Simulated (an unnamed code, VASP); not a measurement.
# One calculation of Hf3S5, two programs

The input INCAR:

```
SYSTEM = Hf3S5
PREC     = Accurate       ! precision mode
ENCUT    = 600            ! plane-wave cutoff, eV
EDIFF    = 1E-6           ! SCF threshold, eV
ISMEAR   = 0              ! smearing method
SIGMA    = 0.2            ! smearing width, eV
LREAL    = .FALSE.        ! projectors in reciprocal space
LASPH    = .TRUE.         ! aspherical terms in the spheres
NELM     = 100            ! most SCF steps
ALGO     = Normal         ! electronic algorithm
ISIF     = 3              ! what is computed and relaxed
LWAVE    = .FALSE.        ! write WAVECAR
LCHARG   = .FALSE.        ! write CHGCAR
GGA      = PE             ! functional
IBRION   = 2              ! ionic algorithm
NSW      = 36             ! ionic steps
EDIFFG   = -0.08          ! ionic threshold
```

File KPOINTS:

```
Automatic mesh
0
G
  3 3 3
  0 0 0
```

File POSCAR:

```
Hf3S5
1.0
    0.0000000000      4.6409048500      4.6409048500
    4.6409048500      0.0000000000      4.6409048500
    4.6409048500      4.6409048500      0.0000000000
Hf S
3 5
Direct
    0.5000000000      0.5000000000      0.5000000000
    0.2500000000      0.2500000000      0.2500000000
    0.0000000000      0.0000000000      0.0000000000
    0.6304767300      0.6304767300      0.6304767300
    0.6304767300      0.6304767300      0.1085698200
    0.6304767300      0.1085698200      0.6304767300
    0.1085698200      0.6304767300      0.6304767300
    0.7500000000      0.7500000000      0.7500000000
```

Input for the unnamed code:

```yaml
crystal:
  lattice:
    - [0.0, 4.64090485, 4.64090485]
    - [4.64090485, 0.0, 4.64090485]
    - [4.64090485, 4.64090485, 0.0]
  atoms:
    - { symbol: Hf, position: [0.5, 0.5, 0.5] }
    - { symbol: Hf, position: [0.25, 0.25, 0.25] }
    - { symbol: Hf, position: [0.0, 0.0, 0.0] }
    - { symbol: S, position: [0.63047673, 0.63047673, 0.63047673] }
    - { symbol: S, position: [0.63047673, 0.63047673, 0.10856982] }
    - { symbol: S, position: [0.63047673, 0.10856982, 0.63047673] }
    - { symbol: S, position: [0.10856982, 0.63047673, 0.63047673] }
    - { symbol: S, position: [0.75, 0.75, 0.75] }
basis:
  ecutwfc: 420
kpoints:
  mp_grid: { grid: [3, 3, 3] }
hamiltonian:
  xc: pbe
scf:
  occupations: { method: gaussian, width: 0.2 }
  lower_state_search: "off"
output:
  forces: true
  stress: true
  eigenvalues: true
relax:
  adjacent_minimum: "off"
  f_tol: 0.08
  max_steps: 16
  cell: { stress_tol: 0.8 }
```

Alike in both runs: task relaxation of cell and atoms; functional PBE; k mesh 3 × 3 × 3; occupations gaussian, width 0.2 eV; no spin polarisation.

```csv
,VASP,unnamed code
version,VASP 6.6.1,unnamed code
potentials or method,"VASP PAW PBE potentials, release 64 (Hf_pv, S)","scalar-relativistic, plane waves, PAW"
plane-wave cutoff (eV),600,420
valence electrons in the cell,60,108
```

VASP gave:

* gap on the k mesh at the Fermi level, each at its own relaxed structure (eV): none
* relaxed volume (Å³/atom): 35.42
* relaxed length of the cell vector where the two differ most in proportion (Å): 7.373

Question: Which values does the unnamed code return?

Answer: gap on the k mesh at the Fermi level, each at its own relaxed structure (eV): none; relaxed volume (Å³/atom): 35.26; relaxed length of the cell vector where the two differ most in proportion (Å): 7.361.

A gap of «none» marks a metal or a gap that the smearing closes. VASP's potentials hold 60 valence electrons a cell and the unnamed code's 108, so a difference there can come from the potentials and not from the codes.

The k mesh is coarse, so the values compare programs but aren't converged. Spin-orbit coupling is off throughout. Noted on VASP's run: the volume moved by over 15 %.

Time and hardware:

|  | unnamed code | VASP |
| --- | --- | --- |
| wall time | 46 s | not given |
| run on | 1 thread | 1 core |
| processor | Arm Neoverse V2 | Intel Xeon 6975P-C (Granite Rapids) |
| launch command | `dft run input.yaml --threads 1 --pin off --max-ram 2560MiB --backend cpu --events-out ev --progress --plain --runs-dir out` | `mpirun -np 1 vasp_std > vasp.out` |

Each run was timed once on a host shared with other jobs, which can slow it. The unnamed code's time covers its whole relaxation, of 6 steps. The unnamed code was a development build.
